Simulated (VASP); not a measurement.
# Ti (P6_3/mmc) in VASP: further runs

Ti is run at these levels: PBE; tasks: single point.

All numbers are computed with VASP 6.6.1; they aren't measurements. Logs are shortened: lines on timing, memory, paths and dates and some standing lists are left out, and cuts for length are marked.

### Step 1. The cell of the first run

The structure is hexagonal, space group P6_3/mmc (No. 194). The conventional cell has a = 2.978 Å, b = 2.978 Å, c = 4.713 Å, α = 90.00°, β = 90.00°, γ = 120.00°. Ti (site symmetry -6m2) has 12 Ti at 2.92 to 2.98 Å within 3.8 Å.

### Step 2. Single point, PBE, collinear spin (18.09 Å³/atom)

Input file INCAR:

```
ALGO = Normal ; EDIFF = 1E-7
ENCUT = 520 ; GGA = PE
ISIF = 2 ; ISMEAR = -1
ISPIN = 2 ; LASPH = True
LCHARG = False ; LMAXMIX = 4
LORBIT = 11 ; LREAL = False
LWAVE = False ; MAGMOM = 1 1
NBANDS = 23 ; NELM = 150
PREC = Accurate ; SIGMA = 0.05
```

Input file KPOINTS:

```
k-points
0
Gamma
  20 20 11
```

Input file POSCAR:

```
Ti
1.0
    2.9775656770      0.0000000000      0.0000000000
   -1.4887828385      2.5786475177      0.0000000000
    0.0000000000      0.0000000000      4.7128290716
Ti
2
Direct
    0.3333333333      0.6666666667      0.2500000000
    0.6666666667      0.3333333333      0.7500000000
```

Potentials or basis: VASP PAW PBE potentials, release 64 (Ti_sv).

The run is started by

```bash
> cat potpaw_PBE.64/Ti_sv/POTCAR > POTCAR
> mpirun -np 1 vasp_std > vasp.out
```

OUTCAR:

```text
EDIFF = 1E-7
   ENCUT = 520
   GGA = PE
   ISIF = 2
   ISMEAR = -1
   ISPIN = 2
   LASPH = True
   LORBIT = 11
   LREAL = False
   NELM = 150
   PREC = Accurate

 ion  position               nearest neighbor table
   1  0.333  0.667  0.250-   2 2.92   2 2.92   2 2.92   2 2.92   2 2.92   2 2.92
   2  0.667  0.333  0.750-   1 2.92   1 2.92   1 2.92   1 2.92   1 2.92   1 2.92

  LATTYP: Found a hexagonal cell.
 ALAT       =     2.9775656770
 C/A-ratio  =     1.5827792173

  Lattice vectors:

 A1 = (   2.9775656770,   0.0000000000,   0.0000000000)
 A2 = (  -1.4887828385,   2.5786475177,   0.0000000000)
 A3 = (   0.0000000000,   0.0000000000,   4.7128290716)

Analysis of symmetry for initial positions (statically):
=====================================================================
 Subroutine PRICEL returns:
 Original cell was already a primitive cell.

 Routine SETGRP: Setting up the symmetry group for a
 hexagonal supercell.

 Subroutine GETGRP returns: Found 24 space group operations
 (whereof 12 operations were pure point group operations)
 out of a pool of 24 trial point group operations.

The static configuration has the point symmetry D_3d.
 The point group associated with its full space group is D_6h.

Analysis of symmetry for dynamics (positions and initial velocities):
=====================================================================
 Subroutine PRICEL returns:
 Original cell was already a primitive cell.

 Routine SETGRP: Setting up the symmetry group for a
 hexagonal supercell.

 Subroutine GETGRP returns: Found 24 space group operations
 (whereof 12 operations were pure point group operations)
 out of a pool of 24 trial point group operations.

The dynamic configuration has the point symmetry D_3d.
 The point group associated with its full space group is D_6h.

Analysis of structural, dynamic, and magnetic symmetry:
=====================================================================
 Subroutine PRICEL returns:
 Original cell was already a primitive cell.

 Routine SETGRP: Setting up the symmetry group for a
 hexagonal supercell.

 Subroutine GETGRP returns: Found 24 space group operations
 (whereof 12 operations were pure point group operations)
 out of a pool of 24 trial point group operations.

The overall configuration has the point symmetry D_3d.
 The point group associated with its full space group is D_6h.

 Subroutine INISYM returns: Found 24 space group operations
 (whereof 12 operations are pure point group operations),
 and found     1 'primitive' translations

----------------------------------------------------------------------------------------

                                     Primitive cell

  volume of cell :      36.1855

  direct lattice vectors                    reciprocal lattice vectors
     2.977565677  0.000000000  0.000000000     0.335844817  0.193900096  0.000000000
    -1.488782838  2.578647518  0.000000000     0.000000000  0.387800191  0.000000000
     0.000000000  0.000000000  4.712829072     0.000000000  0.000000000  0.212186775

  length of vectors
     2.977565677  2.977565677  4.712829072     0.387800191  0.387800191  0.212186775

  position of ions in fractional coordinates (direct lattice)
     0.333333333  0.666666667  0.250000000
     0.666666667  0.333333333  0.750000000

  ion indices of the primitive-cell ions
   primitive index   ion index
                 1           1
                 2           2

----------------------------------------------------------------------------------------

 KPOINTS: k-points

Automatic generation of k-mesh.
 Grid dimensions read from file:
 generate k-points for:   20   20   11

 Generating k-lattice:

  Cartesian coordinates                     Fractional coordinates (reciprocal lattice)
     0.016792241  0.009695005  0.000000000     0.050000000 -0.000000000  0.000000000
     0.000000000  0.019390010  0.000000000     0.000000000  0.050000000  0.000000000
     0.000000000  0.000000000  0.019289707     0.000000000  0.000000000  0.090909091

  Length of vectors
     0.019390010  0.019390010  0.019289707

  Shift w.r.t. Gamma in fractional coordinates (k-lattice)
     0.000000000  0.000000000  0.000000000

 Subroutine IBZKPT returns following result:
 ===========================================

 Found    264 irreducible k-points:

 Following reciprocal coordinates:
            Coordinates               Weight
  0.000000  0.000000  0.000000      1.000000
  0.050000 -0.000000  0.000000      6.000000
  0.100000 -0.000000  0.000000      6.000000
  0.150000  0.000000  0.000000      6.000000
  0.200000 -0.000000  0.000000      6.000000
  0.250000  0.000000  0.000000      6.000000
[... 16 lines left out ...]
  0.200000  0.100000  0.000000     12.000000
  0.250000  0.100000  0.000000     12.000000
 [... further k-points ...]
   k-points           NKPTS =    264   k-points in BZ     NKDIM =    264   number of bands    NBANDS=     23
   number of dos      NEDOS =    301   number of ions     NIONS =      2
   total plane-waves  NPLWV =  20736
   dimension x,y,z NGX =    24 NGY =   24 NGZ =   36
   dimension x,y,z NGXF=    48 NGYF=   48 NGZF=   72
   ions per type =               2
   NGX,Y,Z   is equivalent  to a cutoff of  13.40, 13.40, 12.70 a.u.
   NGXF,Y,Z  is equivalent  to a cutoff of  26.80, 26.80, 25.40 a.u.
 SYSTEM =  unknown system
   PREC   = accura    normal or accurate (medium, high low for compatibility)
   ISTART =      0    job   : 0-new  1-cont  2-samecut
   ICHARG =      2    charge: 1-file 2-atom 10-const
   ISPIN  =      2    spin polarized calculation?
   LNONCOLLINEAR =      F non collinear calculations
   LSORBIT =      F    spin-orbit coupling
   LASPH  =      T    aspherical Exc in radial PAW
   ENCUT  =  520.0 eV  38.22 Ry    6.18 a.u.   5.54  5.54  8.76*2*pi/ulx,y,z
   NELM   =    150;   NELMIN=  2; NELMDL= -5     # of ELM steps
   EDIFF  = 0.1E-06   stopping-criterion for ELM
   LREAL  =      F    real-space projection
   EDIFFG = 0.1E-05   stopping-criterion for IOM
   NSW    =      0    number of steps for IOM
   IBRION =     -1    ionic relax: 0-MD 1-quasi-New 2-CG
   NFREE  =      0    steps in history (QN), initial steepest desc. (CG)
   ISIF   =      2    stress and relaxation
   ISYM   =      2    0-nonsym 1-usesym 2-fastsym
   POTIM  = 0.5000    time-step for ionic-motion
   TEBEG  =    0.0;   TEEND  =   0.0 temperature during run
   PSTRESS=    0.0 pullay stress
   NELECT =      24.0000    total number of electrons
   NUPDOWN=      -1.0000    fix difference up-down
   EMIN   =  10.00;   EMAX   =-10.00  energy-range for DOS
   EFERMI =   0.00;   METHOD = LEGACY
   ISMEAR =    -1;   SIGMA  =   0.05  broadening in eV -4-tet -1-fermi 0-gaus
   EFERMI_NEDOS =   21; number of points for ismear=-14 and -15
   IALGO  =     38    algorithm
   IMIX   =      4    mixing-type and parameters
     AMIX     =   0.40;   BMIX     =  1.00
     AMIX_MAG =   1.60;   BMIX_MAG =  1.00
  volume/ion in A,a.u.               =      18.09       122.10
  Fermi-wavevector in a.u.,A,eV,Ry     =   1.427689  2.697941 27.732694  2.038295
  Thomas-Fermi vector in A             =   2.547831
   LORBIT       =     11    0 simple, 1 ext, 2 COOP (PROOUT), +10 PAW based schemes
   GGA     = PE    functional components
   LHFCALC =     F    Hartree Fock is set to
   AEXX    =    0.0000 exact exchange contribution
   IVDW    =     0    specifies the selected vdW correction
   LEPSILON=     F    determine dielectric tensor
   LRPA    =     F    only Hartree local field effects (RPA)
 spin polarized calculation
  energy-cutoff  :      520.00
  volume of cell :       36.19
 maximum number of plane-waves:      1014
 NGX is ok and might be reduce to    24

 number of electron      24.0000003 magnetization       0.0000902

 number of electron      24.0000003 magnetization      -0.0000005

 Free energy of the ion-electron system (eV)
  ---------------------------------------------------
  ext. energy  EPLUGINS =         0.00000000
  ---------------------------------------------------
  free energy    TOTEN  =       -15.66040996 eV

  energy without entropy =      -15.64240283  energy(sigma->0) =      -15.65140639

 E-fermi :   7.9146     XC(G=0): -11.3063

 val. band max:        7.9128719163   @ k =   0.3500   0.2500   0.2727
 cond. band min:       7.9310752351   @ k =   0.0000   0.0000   0.4545
 fundamental gap:      0.0182033188
 Fermi energy:         7.9145947324

 spin component 1

 k-point     1 :       0.0000    0.0000    0.0000
  band No.  band energies     occupation
      1     -49.0201      1.00000
      2     -48.9042      1.00000
      3     -25.5647      1.00000
      4     -24.9972      1.00000
      5     -24.9972      1.00000
      6     -24.9444      1.00000
[... 15 lines left out ...]
     22      22.2497      0.00000
     23      24.8255      0.00000
[... 575 lines left out ...]
      1     -48.9564      1.00000
      2     -48.8849      1.00000
      3     -25.4058      1.00000
      4     -25.2603      1.00000
      5     -25.1929      1.00000
      6     -25.0815      1.00000
[... 15 lines left out ...]
     22      17.5387      0.00000
     23      19.5154      0.00000

 [... further k-points ...]

 spin component 2

 k-point     1 :       0.0000    0.0000    0.0000
  band No.  band energies     occupation
      1     -49.0201      1.00000
      2     -48.9042      1.00000
      3     -25.5647      1.00000
      4     -24.9972      1.00000
      5     -24.9972      1.00000
      6     -24.9444      1.00000
[... 15 lines left out ...]
     22      22.2497      0.00000
     23      24.8256      0.00000
[... 575 lines left out ...]
      1     -48.9564      1.00000
      2     -48.8849      1.00000
      3     -25.4058      1.00000
      4     -25.2603      1.00000
      5     -25.1929      1.00000
      6     -25.0815      1.00000
[... 15 lines left out ...]
     22      17.5387      0.00000
     23      19.5154      0.00000

 [... further k-points ...]

------------------------ aborting loop because EDIFF is reached ----------------------------------------

  FORCE on cell =-STRESS in cart. coord.  units (eV):
  Direction    XX          YY          ZZ          XY          YZ          ZX
  --------------------------------------------------------------------------------------
  -------------------------------------------------------------------------------------
  Total       -0.9702263     -0.9702263     -0.9833000      0.0000000     -0.0000000      0.0000000
  in kB      -42.9584482    -42.9584482    -43.5373115      0.0000000     -0.0000000      0.0000000
  external PRESSURE =     -43.1514026 kB  Pullay stress =       0.0000000 kB

 VOLUME and BASIS-vectors are now :
 -----------------------------------------------------------------------------
  energy-cutoff  :      520.00
  volume of cell :       36.19
      direct lattice vectors                 reciprocal lattice vectors
     2.977565677  0.000000000  0.000000000     0.335844817  0.193900096  0.000000000
    -1.488782838  2.578647518  0.000000000     0.000000000  0.387800191  0.000000000
     0.000000000  0.000000000  4.712829072     0.000000000  0.000000000  0.212186775

 POSITION                                       TOTAL-FORCE (eV/Angst)
 -----------------------------------------------------------------------------------
     -0.00000      1.71910      1.17821        -0.000000      0.000000      0.000000
      1.48878      0.85955      3.53462         0.000000     -0.000000      0.000000
 -----------------------------------------------------------------------------------
    total drift:                               -0.000000      0.000000     -0.000000

  FREE ENERGIE OF THE ION-ELECTRON SYSTEM (eV)
  ---------------------------------------------------
  free  energy   TOTEN  =       -15.6604099620 eV

  energy  without entropy=      -15.6424028265  energy(sigma->0) =      -15.65140639

 total charge

# of ion       s       p       d       tot
------------------------------------------
    1        2.241   6.113   1.850  10.205
    2        2.241   6.113   1.850  10.205
--------------------------------------------------
tot          4.482  12.226   3.701  20.409

 magnetization (x)

# of ion       s       p       d       tot
------------------------------------------
    1        0.000  -0.000   0.000   0.000
    2        0.000  -0.000   0.000   0.000
--------------------------------------------------
tot          0.000  -0.000   0.000   0.000
```

Run time: 5.5 min. Hardware: 1 thread of AMD EPYC 9R45 (Zen 5), shared host; peak memory 0.36 GiB.

Results:

```yaml
Free_energy: -15.6604 eV
Pressure: -4.3 GPa
Band_gap_on_the_k_mesh: zero (filled and empty bands overlap)
Net_moment: 0.00 μB per cell
Valence_electrons_inside_the_program's_atomic_spheres: Ti 10.21
```

Caveat: the cell stands under tension.

### Step 3. Single point, PBE, collinear spin (18.79 Å³/atom)

This run uses another cell than the first one, of 18.79 Å³/atom.

Input file INCAR:

```
SYSTEM = Ti
ALGO = Normal
EDIFF = 1E-6
ENCUT = 520
GGA = PE
ISIF = 2
ISMEAR = -1
ISPIN = 2
LASPH = .True.
LCHARG = .True.
LELF = .True.
LMAXMIX = 4
LORBIT = 11
LREAL = .False.
LVHAR = .True.
LWAVE = .False.
MAGMOM = 1 1
NBANDS = 23
NELM = 150
PREC = Accurate
SIGMA = 0.05
```

Input file KPOINTS:

```
k-points
0
Gamma
  20 20 11
  0 0 0
```

Input file POSCAR:

```
Ti
1.0
    3.0152603834      0.0000000000      0.0000000000
   -1.5076301917      2.6112920910      0.0000000000
    0.0000000000      0.0000000000      4.7724914694
Ti
2
Direct
    0.3333333333      0.6666666667      0.2500000000
    0.6666666667      0.3333333333      0.7500000000
```

Potentials or basis: VASP PAW PBE potentials, release 64 (Ti_sv).

The run is started by

```bash
> cat potpaw_PBE.64/Ti_sv/POTCAR > POTCAR
> mpirun -np 1 vasp_std > vasp.out
```

It took 3.5 min on 1 thread of AMD EPYC 9R45 (Zen 5), shared host; peak memory 0.37 GiB.

It converged, with:

```yaml
Free_energy: -15.6085 eV
Pressure: -7.7 GPa
Band_gap_on_the_k_mesh: zero (filled and empty bands overlap)
Net_moment: 0.00 μB per cell
Valence_electrons_inside_the_program's_atomic_spheres: Ti 10.17
```

Stress tensor (GPa, compression positive):
```
-7.62  0.00  0.00
 0.00 -7.62  0.00
 0.00  0.00 -7.73
```

Levels at points of the mesh, in eV from the Fermi level:
Spin up:
```tsv
k point	band 10	band 11	band 12	band 13	band 14	band 15
(0.00, 0.00, 0.00)	-2.51	0.59	0.72	0.72	0.82	1.17
(0.50, 0.00, 0.00)	-1.95	-1.65	-0.69	0.46	0.56	1.06
```
Spin down:
| k point | band 8 | band 9 | band 10 | band 11 | band 12 | band 13 | band 14 | band 15 | band 16 | band 17 |
| --- | --- | --- | --- | --- | --- | --- | --- | --- | --- | --- |
| (0.00, 0.00, 0.00) | -32.92 | -6.02 | -2.51 | 0.59 | 0.72 | 0.72 | 0.82 | 1.17 | 1.17 | 1.48 |
| (0.50, 0.00, 0.00) | -32.98 | -2.25 | -1.95 | -1.65 | -0.69 | 0.46 | 0.56 | 1.06 | 3.01 | 3.22 |

Caveat: the cell stands under tension.
